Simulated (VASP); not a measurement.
Write the native input for VASP 6.6.1 that does the following.

```
Task                   : single point
Functional             : PBE
Potentials or basis    : VASP PAW PBE potentials, release 64 (Zn, Se, S)
Cutoff                 : 520 eV
k mesh                 : 12 × 12 × 2
Occupations            : gaussian, width 0.02 eV
Spin                   : no spin polarisation
Dipole correction      : no
Further INCAR settings : ALGO = Normal; EDIFF = 1e-06; NBANDS = 46
```

The structure of Zn4SeS3 lies in POSCAR:

```
Zn4SeS3
1.0
    3.8952319121     -0.0000000289      0.0000000000
   -1.9476159311      3.3733698039      0.0000000000
    0.0000000000      0.0000000000     12.7871985000
Zn Se S
4 1 3
Direct
    0.6666666667      0.3333333333      0.0000430000
    0.6666666667      0.3333333333      0.5113190000
    0.0000000000      0.0000000000      0.2443610000
    0.0000000000      0.0000000000      0.7552170000
    0.0000000000      0.0000000000      0.4385320000
    0.6666666667      0.3333333333      0.1849940000
    0.6666666667      0.3333333333      0.6953930000
    0.0000000000      0.0000000000      0.9401410000
```

One way to write it, as run:

INCAR

```
SYSTEM = Zn4SeS3
ALGO = Normal
EDIFF = 1E-6
ENCUT = 520
GGA = PE
ISIF = 2
ISMEAR = 0
LASPH = .True.
LCHARG = .True.
LELF = .True.
LREAL = .False.
LVHAR = .True.
LWAVE = .False.
NBANDS = 46
NELM = 80
PREC = Accurate
SIGMA = 0.02
```

KPOINTS

```
k-points
0
Gamma
  12 12 2
  0 0 0
```

Potentials or basis: VASP PAW PBE potentials, release 64 (Zn, Se, S).

Command:

```sh
$ cat potpaw_PBE.64/Zn/POTCAR potpaw_PBE.64/Se/POTCAR potpaw_PBE.64/S/POTCAR > POTCAR
$ mpirun -np 1 vasp_std > vasp.out
```

It gave:

- Pressure: 0.2 GPa
- Largest force: 0.005 eV/Å
- Band gap on the k mesh: 1.51 eV

Run time: 3.8 min on 1 thread of AMD EPYC 9R14 (Zen 4), on a shared host, peak memory 0.4 GiB.
